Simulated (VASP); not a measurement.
Here is a VASP 6.6.1 calculation.

Contents of POSCAR:

```
Li
1.0
    3.1110021516      0.0000000000      0.0000000000
   -1.5555010758      2.6942068945      0.0000000000
    0.0000000000      0.0000000000      5.0930000000
Li
2
Direct
    0.2962166590      0.5924333179      0.2107304143
    0.6666666667      0.3333333333      0.7500000000
```

The input INCAR.step1:

```
SYSTEM = Li
PREC = Accurate
ENCUT = 520
ISMEAR = 0
SIGMA = 0.15
LREAL = .False.
LASPH = .True.
NELM = 100
NBANDS = 10
GGA = PE
ALGO = Normal
EDIFF = 1E-4
LWAVE = .True.
LCHARG = .False.
```

Contents of INCAR.step2:

```
SYSTEM = Li
PREC = Accurate
ENCUT = 520
EDIFF = 1E-6
ISMEAR = 0
SIGMA = 0.15
LREAL = .False.
LASPH = .True.
NELM = 100
ALGO = Normal
ISIF = 2
LWAVE = .False.
LCHARG = .False.
METAGGA = R2SCAN
LMIXTAU = .True.
NBANDS = 10
ISTART = 1
```

File KPOINTS:

```
regular mesh
0
Gamma
  18 18 10
  0 0 0
```

Potentials or basis: VASP PAW PBE potentials, release 64 (Li_sv).

Run with:

```sh
$ cat potpaw_PBE.64/Li_sv/POTCAR > POTCAR
$ cp INCAR.step1 INCAR
$ mpirun -np 1 vasp_std > vasp.out
$ cp INCAR.step2 INCAR
$ mpirun -np 1 vasp_std > vasp.out
```

Problem. Estimate the largest force.

Solution. 0.240 eV/Å.

Problem. Estimate the band gap on the k mesh.

Solution. Zero (bands 3 and 4 overlap by 4.77 eV).

Forces in eV/Å, atoms in the order of the input:
```
Li   0.000  0.010  0.240
Li   0.000 -0.010 -0.240
```

Caveat: the cell differs from its parent crystal (atom 1 (Li) moved by (-0.200, -0.200) A along y and z); the PAW data sets were made with another functional, which shifts forces and pressure a little.

Timing: the r2SCAN single point behind this (2 atoms in its input) took 28 min of wall time on one MPI rank of Intel Xeon 8259CL. The host was shared, so the time is rough.
